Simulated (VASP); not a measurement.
# In16P16F (a cell with a defect) in VASP: further runs

In16P16F (a cell with a defect) is run at these levels: PBE; tasks: single point.

Everything below comes from runs of VASP 6.6.1. Logs are shortened: lines on timing, memory, paths and dates and some standing lists are left out, and cuts for length are marked.

## Step 1: The cell of the first run

The cell holds a defect, 33 atoms: a = 10.233 Å, b = 10.233 Å, c = 10.233 Å, α = 109.47°, β = 109.47°, γ = 109.47°.

## Step 2: Single point, PBE

Contents of INCAR:

```
SYSTEM = In16P16F
PREC = Accurate
ENCUT = 520
EDIFF = 1E-6
ISMEAR = -1
SIGMA = 0.01
LREAL = Auto
LASPH = .True.
NELM = 120
ALGO = Normal
ISIF = 2
LWAVE = .False.
LCHARG = .False.
GGA = PE
NBANDS = 170
NELECT = 296.0
GGA_COMPAT = .False.
```

Contents of KPOINTS:

```
Automatic mesh
0
Gamma
  1 1 1
  0 0 0
```

Contents of POSCAR:

```
In16P16F
1.0
   -5.9082634700      5.9082634700     -5.9082634700
    5.9082634700      5.9082634700      5.9082634700
    5.9082634700     -5.9082634700     -5.9082634700
In P F
16 16 1
Direct
   -0.0001278497     -0.0002683075      0.0019598879
   -0.0001471474      0.2523096345      0.7493431417
   -0.0001150257      0.5118256802      0.4997176491
   -0.0001401668      0.7500664180      0.2613772814
    0.2381491159     -0.0116497138      0.7379905130
    0.2495307014      0.2523005365      0.4997351343
    0.2524986281      0.5004460318      0.2500889746
    0.2495525633      0.7500826240      0.0019451591
    0.5020989033     -0.0003017391      0.4997248545
    0.4976153475      0.2478161401      0.2470997067
    0.4976254115      0.4974849084     -0.0025152331
    0.5021173260      0.7500664349      0.7493215794
    0.7502399830      0.0026755274      0.2500870729
    0.7473156313      0.2478602967     -0.0024793948
    0.7502145139      0.5004098244      0.7522905162
    0.7616937717      0.7500642439      0.4997182127
   -0.0001067267      0.0065661812      0.7561995168
   -0.0001158136      0.2544071926      0.4997183052
   -0.0000862150      0.4936450189      0.2432683418
   -0.0001130675      0.7500698028      0.0039860785
    0.2563151316      0.0065079559      0.4996962610
    0.2498749870      0.2500757224      0.2497350016
    0.2498597154      0.5000682129     -0.0002944461
    0.2563633644      0.7500848326      0.7561732071
    0.4998800506      0.0000746990      0.2497305550
    0.4955700786      0.2457653209     -0.0046032091
    0.4998761404      0.5000768489      0.7497248845
    0.5042581054      0.7500758359      0.4997023413
    0.7498612793      0.0000674665     -0.0002847601
    0.7498603857      0.2500675855      0.7497306248
    0.7433952683      0.4935646565      0.4996933766
    0.7434115296      0.7500719812      0.2432317333
   -0.0001398756      0.7500690773      0.4997202660
```

Potentials or basis: VASP PAW PBE potentials, release 64 (In_d, P, F).

Started as:

```sh
$ cat potpaw_PBE.64/In_d/POTCAR potpaw_PBE.64/P/POTCAR potpaw_PBE.64/F/POTCAR > POTCAR
$ mpirun -np 1 vasp_gam > vasp.out
```

OUTCAR:

```text
SYSTEM = In16P16F
   PREC = Accurate
   ENCUT = 520
   EDIFF = 1E-6
   ISMEAR = -1
   LREAL = Auto
   LASPH = .True.
   NELM = 120
   ISIF = 2
   GGA = PE
   NELECT = 296.0

 ion  position               nearest neighbor table
   1  1.000  1.000  0.002-  17 2.54  22 2.55  29 2.55  20 2.56
   2  1.000  0.252  0.749-  17 2.54  30 2.55  23 2.55  18 2.56
   3  1.000  0.512  0.500-  33 2.44  31 2.57  24 2.57  19 2.57  18 2.63  16 3.98   5 3.98   4 3.98

   4  1.000  0.750  0.261-  33 2.44  32 2.57  19 2.57  21 2.57  20 2.63  16 3.98   3 3.98   5 3.98

   5  0.238  0.988  0.738-  33 2.44  24 2.57  17 2.57  21 2.57  26 2.63  16 3.98   3 3.98   4 3.98

   6  0.250  0.252  0.500-  21 2.54  27 2.55  22 2.55  18 2.56
   7  0.252  0.500  0.250-  19 2.54  22 2.55  23 2.55  28 2.56
   8  0.250  0.750  0.002-  24 2.54  25 2.55  23 2.55  20 2.56
   9  0.502  1.000  0.500-  21 2.54  30 2.55  25 2.55  28 2.56
  10  0.498  0.248  0.247-  31 2.54  22 2.55  25 2.55  26 2.56
  11  0.498  0.497  0.997-  32 2.54  23 2.55  27 2.55  26 2.56
  12  0.502  0.750  0.749-  24 2.54  27 2.55  29 2.55  28 2.56
  13  0.750  0.003  0.250-  32 2.54  25 2.55  29 2.55  18 2.56
  14  0.747  0.248  0.998-  19 2.54  29 2.55  30 2.55  26 2.56
  15  0.750  0.500  0.752-  31 2.54  30 2.55  27 2.55  20 2.56
  16  0.762  0.750  0.500-  33 2.44  31 2.57  17 2.57  32 2.57  28 2.63   3 3.98   5 3.98   4 3.98

  17  1.000  0.007  0.756-   2 2.54   1 2.54   5 2.57  16 2.57
  18  1.000  0.254  0.500-   2 2.56  13 2.56   6 2.56   3 2.63
  19  1.000  0.494  0.243-  14 2.54   7 2.54   3 2.57   4 2.57
  20  1.000  0.750  0.004-   8 2.56   1 2.56  15 2.56   4 2.63
  21  0.256  0.007  0.500-   6 2.54   9 2.54   5 2.57   4 2.57
  22  0.250  0.250  0.250-  10 2.55   6 2.55   1 2.55   7 2.55
[... 9 lines left out ...]
  32  0.743  0.750  0.243-  11 2.54  13 2.54   4 2.57  16 2.57
  33  1.000  0.750  0.500-  16 2.44   3 2.44   5 2.44   4 2.44

  LATTYP: Found a body centered cubic cell.
 ALAT       =    11.8165269400

  Lattice vectors:

 A1 = (  -5.9082634700,   5.9082634700,  -5.9082634700)
 A2 = (   5.9082634700,   5.9082634700,   5.9082634700)
 A3 = (   5.9082634700,  -5.9082634700,  -5.9082634700)

Analysis of symmetry for initial positions (statically):
=====================================================================
 Subroutine PRICEL returns:
 Original cell was already a primitive cell.

 Routine SETGRP: Setting up the symmetry group for a
 body centered cubic supercell.

 Subroutine GETGRP returns: Found  1 space group operations
 (whereof  1 operations were pure point group operations)
 out of a pool of 48 trial point group operations.

The static configuration has the point symmetry C_1 .

Analysis of symmetry for dynamics (positions and initial velocities):
=====================================================================
 Subroutine PRICEL returns:
 Original cell was already a primitive cell.

 Routine SETGRP: Setting up the symmetry group for a
 body centered cubic supercell.

 Subroutine GETGRP returns: Found  1 space group operations
 (whereof  1 operations were pure point group operations)
 out of a pool of 48 trial point group operations.

The dynamic configuration has the point symmetry C_1 .

 Subroutine INISYM returns: Found  1 space group operations
 (whereof  1 operations are pure point group operations),
 and found     1 'primitive' translations

----------------------------------------------------------------------------------------

                                     Primitive cell

  volume of cell :     824.9727

  direct lattice vectors                    reciprocal lattice vectors
    -5.908263470  5.908263470 -5.908263470     0.000000000  0.084627235 -0.084627235
     5.908263470  5.908263470  5.908263470     0.084627235  0.084627235  0.000000000
     5.908263470 -5.908263470 -5.908263470     0.084627235  0.000000000 -0.084627235

  length of vectors
    10.233412515 10.233412515 10.233412515     0.119680983  0.119680983  0.119680983

  position of ions in fractional coordinates (direct lattice)
     0.999872150  0.999731692  0.001959888
     0.999852853  0.252309635  0.749343142
     0.999884974  0.511825680  0.499717649
     0.999859833  0.750066418  0.261377281
     0.238149116  0.988350286  0.737990513
     0.249530701  0.252300537  0.499735134
[... 25 lines left out ...]
     0.743411530  0.750071981  0.243231733
     0.999860124  0.750069077  0.499720266

  ion indices of the primitive-cell ions
   primitive index   ion index
                 1           1
                 2           2
                 3           3
                 4           4
                 5           5
                 6           6
[... 25 lines left out ...]
                32          32
                33          33

----------------------------------------------------------------------------------------

 KPOINTS: Automatic mesh

Automatic generation of k-mesh.
 Grid dimensions read from file:
 generate k-points for:    1    1    1

 Generating k-lattice:

  Cartesian coordinates                     Fractional coordinates (reciprocal lattice)
     0.000000000  0.084627235 -0.084627235     1.000000000  0.000000000  0.000000000
     0.084627235  0.084627235  0.000000000     0.000000000  1.000000000  0.000000000
     0.084627235  0.000000000 -0.084627235     0.000000000  0.000000000  1.000000000

  Length of vectors
     0.119680983  0.119680983  0.119680983

  Shift w.r.t. Gamma in fractional coordinates (k-lattice)
     0.000000000  0.000000000  0.000000000

 Subroutine IBZKPT returns following result:
 ===========================================

 Found      1 irreducible k-points:

 Following reciprocal coordinates:
            Coordinates               Weight
  0.000000  0.000000  0.000000      1.000000
   k-points           NKPTS =      1   k-points in BZ     NKDIM =      1   number of bands    NBANDS=    170
   number of dos      NEDOS =    301   number of ions     NIONS =     33
   total plane-waves  NPLWV = 512000
   dimension x,y,z NGX =    80 NGY =   80 NGZ =   80
   dimension x,y,z NGXF=   160 NGYF=  160 NGZF=  160
   ions per type =              16  16   1
   NGX,Y,Z   is equivalent  to a cutoff of  13.00, 13.00, 13.00 a.u.
   NGXF,Y,Z  is equivalent  to a cutoff of  25.99, 25.99, 25.99 a.u.
 SYSTEM =  In16P16F
   PREC   = accura    normal or accurate (medium, high low for compatibility)
   ISTART =      0    job   : 0-new  1-cont  2-samecut
   ICHARG =      2    charge: 1-file 2-atom 10-const
   ISPIN  =      1    spin polarized calculation?
   LNONCOLLINEAR =      F non collinear calculations
   LSORBIT =      F    spin-orbit coupling
   LASPH  =      T    aspherical Exc in radial PAW
   ENCUT  =  520.0 eV  38.22 Ry    6.18 a.u.  19.03 19.03 19.03*2*pi/ulx,y,z
   NELM   =    120;   NELMIN=  2; NELMDL= -5     # of ELM steps
   EDIFF  = 0.1E-05   stopping-criterion for ELM
   LREAL  =      T    real-space projection
   EDIFFG = 0.1E-04   stopping-criterion for IOM
   NSW    =      0    number of steps for IOM
   IBRION =     -1    ionic relax: 0-MD 1-quasi-New 2-CG
   NFREE  =      0    steps in history (QN), initial steepest desc. (CG)
   ISIF   =      2    stress and relaxation
   ISYM   =      2    0-nonsym 1-usesym 2-fastsym
   POTIM  = 0.5000    time-step for ionic-motion
   TEBEG  =    0.0;   TEEND  =   0.0 temperature during run
   PSTRESS=    0.0 pullay stress
   NELECT =     296.0000    total number of electrons
   NUPDOWN=      -1.0000    fix difference up-down
   EMIN   =  10.00;   EMAX   =-10.00  energy-range for DOS
   EFERMI =   0.00;   METHOD = LEGACY
   ISMEAR =    -1;   SIGMA  =   0.01  broadening in eV -4-tet -1-fermi 0-gaus
   EFERMI_NEDOS =   21; number of points for ismear=-14 and -15
   IALGO  =     38    algorithm
   IMIX   =      4    mixing-type and parameters
     AMIX     =   0.40;   BMIX     =  1.00
     AMIX_MAG =   1.60;   BMIX_MAG =  1.00
  volume/ion in A,a.u.               =      25.00       168.70
  Fermi-wavevector in a.u.,A,eV,Ry     =   1.163301  2.198321 18.412355  1.353270
  Thomas-Fermi vector in A             =   2.299853
   LORBIT       =      0    0 simple, 1 ext, 2 COOP (PROOUT), +10 PAW based schemes
   GGA     = PE    functional components
   LHFCALC =     F    Hartree Fock is set to
   AEXX    =    0.0000 exact exchange contribution
   IVDW    =     0    specifies the selected vdW correction
   LEPSILON=     F    determine dielectric tensor
   LRPA    =     F    only Hartree local field effects (RPA)
 non-spin polarized calculation
  energy-cutoff  :      520.00
  volume of cell :      824.97
 maximum number of plane-waves:     11077
 NGX is ok and might be reduce to    80
   NGX = 39   NGY = 39   NGZ = 39

 number of electron     295.9999947 magnetization

 Free energy of the ion-electron system (eV)
  ---------------------------------------------------
  ext. energy  EPLUGINS =         0.00000000
  ---------------------------------------------------
  free energy    TOTEN  =      -130.30262309 eV

  energy without entropy =     -130.30262309  energy(sigma->0) =     -130.30262309

 E-fermi :   5.3283     XC(G=0):  -9.2401

 val. band max:        5.0616371558   @ k =   0.0000   0.0000   0.0000
 cond. band min:       5.6550962676   @ k =   0.0000   0.0000   0.0000
 fundamental gap:      0.5934591118
 Fermi energy:         5.3282713738

 k-point     1 :       0.0000    0.0000    0.0000
  band No.  band energies     occupation
      1     -17.6934      2.00000
      2      -9.3727      2.00000
      3      -9.3727      2.00000
      4      -9.3435      2.00000
      5      -9.3216      2.00000
      6      -9.3216      2.00000
[... 152 lines left out ...]
    159       7.9554      0.00000
    160       7.9554      0.00000
 [bands above 160 left out]

------------------------ aborting loop because EDIFF is reached ----------------------------------------

  FORCE on cell =-STRESS in cart. coord.  units (eV):
  Direction    XX          YY          ZZ          XY          YZ          ZX
  --------------------------------------------------------------------------------------
  -------------------------------------------------------------------------------------
  Total       21.5692805     21.5476241     21.5099684      0.0241969     -0.0219503      0.0143381
  in kB       41.8896459     41.8475869     41.7744560      0.0469927     -0.0426297      0.0278459
  external PRESSURE =      41.8372296 kB  Pullay stress =       0.0000000 kB

 VOLUME and BASIS-vectors are now :
 -----------------------------------------------------------------------------
  energy-cutoff  :      520.00
  volume of cell :      824.97
      direct lattice vectors                 reciprocal lattice vectors
    -5.908263470  5.908263470 -5.908263470     0.000000000  0.084627235 -0.084627235
     5.908263470  5.908263470  5.908263470     0.084627235  0.084627235  0.000000000
     5.908263470 -5.908263470 -5.908263470     0.084627235  0.000000000 -0.084627235

 POSITION                                       TOTAL-FORCE (eV/Angst)
 -----------------------------------------------------------------------------------
      0.01075     11.80261     -0.01241        -0.000534      0.004174      0.002602
      0.01063      2.97079     -8.84400         0.001526     -0.001829     -0.001542
      0.06888      5.97912     -5.83605         0.003146      0.001799     -0.001696
      0.06844      8.79474     -3.02013         0.001347     -0.001641     -0.007550
      8.79263      2.88624      0.07214         0.002163     -0.001898     -0.003837
      2.96893      0.01238     -2.93620        -0.002326     -0.000909      0.001541
[... 25 lines left out ...]
      1.47643      7.38682     -1.39773        -0.000530     -0.000076     -0.000370
      1.47665      7.38656     -4.42831        -0.000007     -0.000866     -0.004733
 -----------------------------------------------------------------------------------
    total drift:                                0.032061     -0.006158      0.001371

  FREE ENERGIE OF THE ION-ELECTRON SYSTEM (eV)
  ---------------------------------------------------
  free  energy   TOTEN  =      -130.3026230947 eV

  energy  without entropy=     -130.3026230947  energy(sigma->0) =     -130.30262309
```

It took 5 min on 1 thread of Intel Xeon Platinum 8375C at 2.90GHz (Ice Lake), shared host; peak memory 0.95 GiB.

What came out:

- Free energy: -130.3026 eV
- Largest force: 0.008 eV/Å

Forces on the atoms (eV/Å):
```
In  -0.001  0.004  0.003
In   0.002 -0.002 -0.002
In   0.003  0.002 -0.002
In   0.001 -0.002 -0.008
In   0.002 -0.002 -0.004
In  -0.002 -0.001  0.002
In   0.002 -0.002  0.004
In  -0.004  0.002  0.002
In   0.005 -0.001  0.003
In   0.005  0.001  0.000
In   0.008 -0.001  0.002
In   0.002  0.000  0.004
In  -0.003  0.001 -0.001
In   0.000  0.001  0.000
In  -0.006  0.003  0.004
In   0.004 -0.005 -0.003
P    0.000 -0.001 -0.002
P   -0.001  0.001  0.001
P   -0.002 -0.002 -0.001
P    0.000 -0.001  0.000
P    0.000  0.001 -0.002
P   -0.002  0.001  0.002
P   -0.001  0.001  0.001
P    0.000 -0.001 -0.003
P   -0.001  0.001  0.002
P   -0.002  0.000  0.001
P   -0.001  0.001  0.002
P   -0.002  0.001  0.000
P   -0.001  0.001  0.001
P   -0.002  0.001  0.002
P    0.000 -0.001 -0.003
P   -0.001  0.000  0.000
F    0.000 -0.001 -0.005
```

Levels at points of the mesh, in eV from the Fermi level:
```csv
k point,band 145,band 146,band 147,band 148,band 149,band 150,band 151,band 152
"(0.00, 0.00, 0.00)",-1.05,-0.27,-0.27,-0.27,0.33,1.48,1.48,1.83
```

Caveat: the k points lie up to 0.75 Å⁻¹ apart; the cell carries a net charge on a neutralising background, which shifts energy and pressure; the cell is charged against a uniform background, so pressure and absolute levels hang on convention; spin-orbit coupling is left out, which moves the levels of the heavy elements.

(Part 1 of 3 ends here.)
